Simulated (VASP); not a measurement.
**Y: electric field gradients with PBE**

Y:

```
Y
1.0
     3.21043    0.00000    0.00000
     0.00000    3.21043    0.00000
     0.00000    0.00000    3.21043
Y
1
Direct
  0.00000 0.00000 0.00000
```

This isn't the form of Y at room conditions, which is hcp.

```yaml
Program: VASP 6.6.1
Task: electric field gradients
Functional: PBE
Potentials_or_basis: VASP PAW PBE potentials, release 64 (Y_sv)
Cutoff: 520 eV
k_mesh: 11 × 11 × 11
Occupations: fermi-dirac, width 0.08 eV
Spin: no spin polarisation
Dipole_correction: no
Further_INCAR_settings: ALGO = Normal; EDIFF = 1e-08; NBANDS = 12
```

```
Pressure                                : 1.5 GPa
Band gap on the k mesh                  : zero (an odd number of electrons rules out a gap without spin polarisation)
Largest electric field gradient by atom : under 0.05 V/Å² on every atom
```

Levels at points of the mesh, in eV from the Fermi level:
| k point | band 2 | band 3 | band 4 | band 5 | band 6 | band 7 | band 8 | band 9 |
| --- | --- | --- | --- | --- | --- | --- | --- | --- |
| (0.00, 0.00, 0.00) | -22.52 | -22.52 | -22.52 | -4.55 | -0.67 | -0.67 | 5.46 | 5.46 |

Run time: 37 s on 1 thread of Intel Xeon 8259CL (shared host), peak memory 0.16 GiB.
